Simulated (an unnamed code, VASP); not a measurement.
**One calculation of Cl, two programs**

```
Cl
1.0
    10.00000    0.00000    0.00000
     0.00000   10.50000    0.00000
     0.00000    0.00000   11.00000
Cl
2
Direct
  0.50000 0.50000 0.41003
  0.50000 0.50000 0.58997
```

Alike in both runs: functional LDA; k mesh 1 × 1 × 1; occupations gaussian, width 0.01 eV; no spin polarisation.

The unnamed code relaxed the structure, and its values are those at the end. VASP's run is a single point on that final structure, the one shown.

|  | VASP | unnamed code |
| --- | --- | --- |
| version | VASP 6.6.1 | unnamed code |
| potentials or method | VASP PAW LDA potentials, release 64 (Cl) | scalar-relativistic, plane waves, PAW |
| plane-wave cutoff (eV) | 400 | 420 |
| valence electrons in the cell | 14 | 14 |

```csv
,VASP,unnamed code,unnamed code less VASP
gap on the k mesh at the Fermi level (eV),3.03,2.99,-0.036
rms of the force components (eV/Å),0.096,0.000,-0.0961
```

The unnamed code warns that its potentials were made for another functional, while VASP's fit it. LDA's correlation is that of Perdew and Zunger in VASP and of Perdew and Wang (1992) in the unnamed code. The unnamed code's warnings: stress scf threshold loose, xc potential rough in thin density.

Time and hardware:

- unnamed code: 2.7 s of wall time on 2 threads of an Intel Xeon at 2.3 GHz, started by `dft run input.yaml --threads 2 --pin off --max-ram 6144MiB --backend cpu --events-out ev --progress --plain --runs-dir out`.

Each run was timed once on a shared host, so it is rough. The unnamed code's time covers its whole relaxation, of 3 steps. The unnamed code was a development build.
